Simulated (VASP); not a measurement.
# Cu4H (Cmmm) in VASP: single point with PBEsol

Aim: the single point of Cu4H with PBEsol.

Everything below comes from runs of VASP 6.6.1. Logs are shortened: lines on timing, memory, paths and dates and some standing lists are left out, and cuts for length are marked.

## Step 1: The cell of the first run

The structure is orthorhombic, space group Cmmm (No. 65). Conventional cell: a = 5.112 Å, b = 7.230 Å, c = 2.556 Å, α = 90.00°, β = 90.00°, γ = 90.00°. Cu (site symmetry m2m) has 1 H at 1.81 Å within 2.4 Å. Within 2.4 Å of Cu (site symmetry 2mm) lie 2 H at 1.81 Å. Within 2.4 Å of H (site symmetry mmm) lie 6 Cu at 1.81 Å.

## Step 2: Single point, PBEsol

The input, INCAR:

```
  PREC = Accurate
  ENCUT = 520
  EDIFF = 1E-6
  ISMEAR = -1
  SIGMA = 0.1
  LREAL = False
  LASPH = True
  NELM = 120
  ALGO = Normal
  ISIF = 2
  LWAVE = False
  LCHARG = False
  GGA = PS
  NBANDS = 30
  GGA_COMPAT = False
```

The input, KPOINTS:

```
Automatic mesh
0
Gamma
  3 3 5
```

The input, POSCAR:

```
Cu4H
1.0
    0.0000000000      3.6150000000      3.6150000000
    3.6150000000      0.0000000000      3.6150000000
    1.8075000000      1.8075000000      0.0000000000
Cu H
4 1
Direct
    0.0000000000      0.0000000000      0.0000000000
    0.0000000000      0.5000000000      0.0000000000
    0.5000000000      0.0000000000      0.0000000000
    0.5000000000      0.5000000000      0.0000000000
    0.2500000000      0.2500000000      0.5000000000
```

Potentials or basis: VASP PAW PBE potentials, release 64 (Cu, H).

Run with:

```sh
$ cat potpaw_PBE.64/Cu/POTCAR potpaw_PBE.64/H/POTCAR > POTCAR
$ mpirun -np 1 vasp_std > vasp.out
```

OUTCAR:

```text
PREC = Accurate
   ENCUT = 520
   EDIFF = 1E-6
   ISMEAR = -1
   LREAL = False
   LASPH = True
   NELM = 120
   ISIF = 2
   GGA = PS

 ion  position               nearest neighbor table
   1  0.000  0.000  0.000-   5 1.81   3 2.56   2 2.56   3 2.56   2 2.56   2 2.56   2 2.56   4 2.56
                             3 2.56   3 2.56   4 2.56
   2  0.000  0.500  0.000-   5 1.81   5 1.81   1 2.56   1 2.56   4 2.56   4 2.56   1 2.56   1 2.56
                             3 2.56   4 2.56   3 2.56   4 2.56
   3  0.500  0.000  0.000-   5 1.81   5 1.81   1 2.56   1 2.56   4 2.56   4 2.56   4 2.56   2 2.56
                             4 2.56   1 2.56   1 2.56   2 2.56
   4  0.500  0.500  0.000-   5 1.81   3 2.56   2 2.56   2 2.56   3 2.56   3 2.56   1 2.56   3 2.56
                             2 2.56   1 2.56   2 2.56
   5  0.250  0.250  0.500-   1 1.81   2 1.81   3 1.81   2 1.81   3 1.81   4 1.81

  LATTYP: Found a base centered orthorhombic cell.
 ALAT       =     5.1123820280
 B/A-ratio  =     1.4142135624
 C/A-ratio  =     0.5000000000

  Lattice vectors:

 A1 = (  -1.8075000000,   1.8075000000,  -3.6150000000)
 A2 = (  -1.8075000000,   1.8075000000,   3.6150000000)
 A3 = (   1.8075000000,   1.8075000000,   0.0000000000)

Analysis of symmetry for initial positions (statically):
=====================================================================
 Subroutine PRICEL returns:
 Original cell was already a primitive cell.

 Routine SETGRP: Setting up the symmetry group for a
 base centered orthorhombic supercell.

 Subroutine GETGRP returns: Found  8 space group operations
 (whereof  4 operations were pure point group operations)
 out of a pool of  8 trial point group operations.

The static configuration has the point symmetry C_2v.
 The point group associated with its full space group is D_2h.

Analysis of symmetry for dynamics (positions and initial velocities):
=====================================================================
 Subroutine PRICEL returns:
 Original cell was already a primitive cell.

 Routine SETGRP: Setting up the symmetry group for a
 base centered orthorhombic supercell.

 Subroutine GETGRP returns: Found  8 space group operations
 (whereof  4 operations were pure point group operations)
 out of a pool of  8 trial point group operations.

The dynamic configuration has the point symmetry C_2v.
 The point group associated with its full space group is D_2h.

 Subroutine INISYM returns: Found  8 space group operations
 (whereof  4 operations are pure point group operations),
 and found     1 'primitive' translations

----------------------------------------------------------------------------------------

                                     Primitive cell

  volume of cell :      47.2416

  direct lattice vectors                    reciprocal lattice vectors
     0.000000000  3.615000000  3.615000000    -0.138312586  0.138312586  0.138312586
     3.615000000  0.000000000  3.615000000     0.138312586 -0.138312586  0.138312586
     1.807500000  1.807500000  0.000000000     0.276625173  0.276625173 -0.276625173

  length of vectors
     5.112382028  5.112382028  2.556191014     0.239564427  0.239564427  0.479128854

  position of ions in fractional coordinates (direct lattice)
     0.000000000  0.000000000  0.000000000
     0.000000000  0.500000000  0.000000000
     0.500000000  0.000000000  0.000000000
     0.500000000  0.500000000  0.000000000
     0.250000000  0.250000000  0.500000000

  ion indices of the primitive-cell ions
   primitive index   ion index
                 1           1
                 2           2
                 3           3
                 4           4
                 5           5

----------------------------------------------------------------------------------------

 KPOINTS: Automatic mesh

Automatic generation of k-mesh.
 Grid dimensions read from file:
 generate k-points for:    3    3    5

 Generating k-lattice:

  Cartesian coordinates                     Fractional coordinates (reciprocal lattice)
    -0.046104195  0.046104195  0.046104195     0.333333333  0.000000000  0.000000000
     0.046104195 -0.046104195  0.046104195     0.000000000  0.333333333  0.000000000
     0.055325035  0.055325035 -0.055325035     0.000000000  0.000000000  0.200000000

  Length of vectors
     0.079854809  0.079854809  0.095825771

  Shift w.r.t. Gamma in fractional coordinates (k-lattice)
     0.000000000  0.000000000  0.000000000

 -----------------------------------------------------------------------------
|                                                                             |
|           W    W    AA    RRRRR   N    N  II  N    N   GGGG   !!!           |
|           W    W   A  A   R    R  NN   N  II  NN   N  G    G  !!!           |
|           W    W  A    A  R    R  N N  N  II  N N  N  G       !!!           |
|           W WW W  AAAAAA  RRRRR   N  N N  II  N  N N  G  GGG   !            |
|           WW  WW  A    A  R   R   N   NN  II  N   NN  G    G                |
|           W    W  A    A  R    R  N    N  II  N    N   GGGG   !!!           |
|                                                                             |
|     Your reciprocal lattice and k-lattice belong to different lattice       |
|     classes:                                                                |
|                                                                             |
|        The reciprocal lattice is base centered orthorhombic,                |
|        whereas your k-lattice is base-centered monoclinic.                  |
|                                                                             |
|     Results are often still useful ...                                      |
|                                                                             |
 -----------------------------------------------------------------------------

 WARNING: IBZKPT: internal override: KBLOWUP is changed to .FALSE.
      ... skipping the blow-up phase ...

 Subroutine IBZKPT returns following result:
 ===========================================

 Found     16 irreducible k-points:

 Following reciprocal coordinates:
            Coordinates               Weight
  0.000000  0.000000  0.000000      1.000000
  0.333333  0.000000  0.000000      4.000000
  0.333333  0.333333  0.000000      2.000000
 -0.333333  0.333333  0.000000      2.000000
  0.000000  0.000000  0.200000      2.000000
  0.333333  0.000000  0.200000      4.000000
[... 8 lines left out ...]
 -0.333333  0.333333  0.400000      4.000000
 -0.333333 -0.333333  0.400000      2.000000
   k-points           NKPTS =     16   k-points in BZ     NKDIM =     16   number of bands    NBANDS=     30
   number of dos      NEDOS =    301   number of ions     NIONS =      5
   total plane-waves  NPLWV =  32000
   dimension x,y,z NGX =    40 NGY =   40 NGZ =   20
   dimension x,y,z NGXF=    80 NGYF=   80 NGZF=   40
   ions per type =               4   1
   NGX,Y,Z   is equivalent  to a cutoff of  13.01, 13.01, 13.01 a.u.
   NGXF,Y,Z  is equivalent  to a cutoff of  26.01, 26.01, 26.01 a.u.
 SYSTEM =  unknown system
   PREC   = accura    normal or accurate (medium, high low for compatibility)
   ISTART =      0    job   : 0-new  1-cont  2-samecut
   ICHARG =      2    charge: 1-file 2-atom 10-const
   ISPIN  =      1    spin polarized calculation?
   LNONCOLLINEAR =      F non collinear calculations
   LSORBIT =      F    spin-orbit coupling
   LASPH  =      T    aspherical Exc in radial PAW
   ENCUT  =  520.0 eV  38.22 Ry    6.18 a.u.   9.51  9.51  4.75*2*pi/ulx,y,z
   NELM   =    120;   NELMIN=  2; NELMDL= -5     # of ELM steps
   EDIFF  = 0.1E-05   stopping-criterion for ELM
   LREAL  =      F    real-space projection
   EDIFFG = 0.1E-04   stopping-criterion for IOM
   NSW    =      0    number of steps for IOM
   IBRION =     -1    ionic relax: 0-MD 1-quasi-New 2-CG
   NFREE  =      0    steps in history (QN), initial steepest desc. (CG)
   ISIF   =      2    stress and relaxation
   ISYM   =      2    0-nonsym 1-usesym 2-fastsym
   POTIM  = 0.5000    time-step for ionic-motion
   TEBEG  =    0.0;   TEEND  =   0.0 temperature during run
   PSTRESS=    0.0 pullay stress
   NELECT =      45.0000    total number of electrons
   NUPDOWN=      -1.0000    fix difference up-down
   EMIN   =  10.00;   EMAX   =-10.00  energy-range for DOS
   EFERMI =   0.00;   METHOD = LEGACY
   ISMEAR =    -1;   SIGMA  =   0.10  broadening in eV -4-tet -1-fermi 0-gaus
   EFERMI_NEDOS =   21; number of points for ismear=-14 and -15
   IALGO  =     38    algorithm
   IMIX   =      4    mixing-type and parameters
     AMIX     =   0.40;   BMIX     =  1.00
     AMIX_MAG =   1.60;   BMIX_MAG =  1.00
  volume/ion in A,a.u.               =       9.45        63.76
  Fermi-wavevector in a.u.,A,eV,Ry     =   1.610784  3.043941 35.302027  2.594626
  Thomas-Fermi vector in A             =   2.706279
   LORBIT       =      0    0 simple, 1 ext, 2 COOP (PROOUT), +10 PAW based schemes
   GGA     = PS    functional components
   LHFCALC =     F    Hartree Fock is set to
   AEXX    =    0.0000 exact exchange contribution
   IVDW    =     0    specifies the selected vdW correction
   LEPSILON=     F    determine dielectric tensor
   LRPA    =     F    only Hartree local field effects (RPA)
 non-spin polarized calculation
  energy-cutoff  :      520.00
  volume of cell :       47.24
 maximum number of plane-waves:      1321
 NGX is ok and might be reduce to    40

 number of electron      45.0000006 magnetization

 Free energy of the ion-electron system (eV)
  ---------------------------------------------------
  ext. energy  EPLUGINS =         0.00000000
  ---------------------------------------------------
  free energy    TOTEN  =       -20.15495739 eV

  energy without entropy =      -20.11366655  energy(sigma->0) =      -20.13431197

 E-fermi :   8.0599     XC(G=0): -13.1329

 val. band max:        8.0512539477   @ k =  -0.3333   0.0000   0.4000
 cond. band min:       8.2388131905   @ k =  -0.3333   0.3333   0.4000
 fundamental gap:      0.1875592428
 Fermi energy:         8.0598755622

 k-point     1 :       0.0000    0.0000    0.0000
  band No.  band energies     occupation
      1      -3.3882      2.00000
      2       1.8076      2.00000
      3       2.4161      2.00000
      4       2.5398      2.00000
      5       3.2282      2.00000
      6       4.4620      2.00000
[... 517 lines left out ...]
     29      16.2115      0.00000
     30      16.3687      0.00000

------------------------ aborting loop because EDIFF is reached ----------------------------------------

  FORCE on cell =-STRESS in cart. coord.  units (eV):
  Direction    XX          YY          ZZ          XY          YZ          ZX
  --------------------------------------------------------------------------------------
  -------------------------------------------------------------------------------------
  Total        1.1996308      1.1996308      1.3658212     -0.7022536      0.0000000     -0.0000000
  in kB       40.6849043     40.6849043     46.3211697    -23.8165945      0.0000000     -0.0000000
  external PRESSURE =      42.5636595 kB  Pullay stress =       0.0000000 kB

 VOLUME and BASIS-vectors are now :
 -----------------------------------------------------------------------------
  energy-cutoff  :      520.00
  volume of cell :       47.24
      direct lattice vectors                 reciprocal lattice vectors
     0.000000000  3.615000000  3.615000000    -0.138312586  0.138312586  0.138312586
     3.615000000  0.000000000  3.615000000     0.138312586 -0.138312586  0.138312586
     1.807500000  1.807500000  0.000000000     0.276625173  0.276625173 -0.276625173

 POSITION                                       TOTAL-FORCE (eV/Angst)
 -----------------------------------------------------------------------------------
      0.00000      0.00000      0.00000        -0.000000     -0.000000     -0.472923
      1.80750      0.00000      1.80750         0.552944     -0.552944      0.000000
      0.00000      1.80750      1.80750        -0.552944      0.552944      0.000000
      1.80750      1.80750      3.61500         0.000000     -0.000000      0.472923
      1.80750      1.80750      1.80750        -0.000000     -0.000000      0.000000
 -----------------------------------------------------------------------------------
    total drift:                               -0.000000     -0.000000      0.000000

  FREE ENERGIE OF THE ION-ELECTRON SYSTEM (eV)
  ---------------------------------------------------
  free  energy   TOTEN  =       -20.1549573853 eV

  energy  without entropy=      -20.1136665506  energy(sigma->0) =      -20.13431197
```

Wall time 35 s (1 thread of Intel Xeon (Emerald Rapids), shared host); peak memory 0.18 GiB.

Results:

| Property | Result |
| --- | --- |
| Free energy | -20.1550 eV |
| Pressure | 4.3 GPa |
| Largest force | 0.782 eV/Å |
| Band gap on the k mesh | zero (an odd number of electrons rules out a gap without spin polarisation) |

Forces in eV/Å, atoms in the order of the input:
```
Cu   0.000  0.000 -0.473
Cu   0.553 -0.553  0.000
Cu  -0.553  0.553  0.000
Cu   0.000  0.000  0.473
H    0.000  0.000  0.000
```

Stress tensor (GPa, compression positive):
```
 4.07 -2.38  0.00
-2.38  4.07  0.00
 0.00  0.00  4.63
```

Caveat: the k points lie up to 0.60 Å⁻¹ apart, too coarse for converged energies and pressures of a metal; the PAW data sets were made with another functional, which shifts forces and pressure a little.

The gap in the log of VASP goes by the Fermi energy; the results here count the filled bands.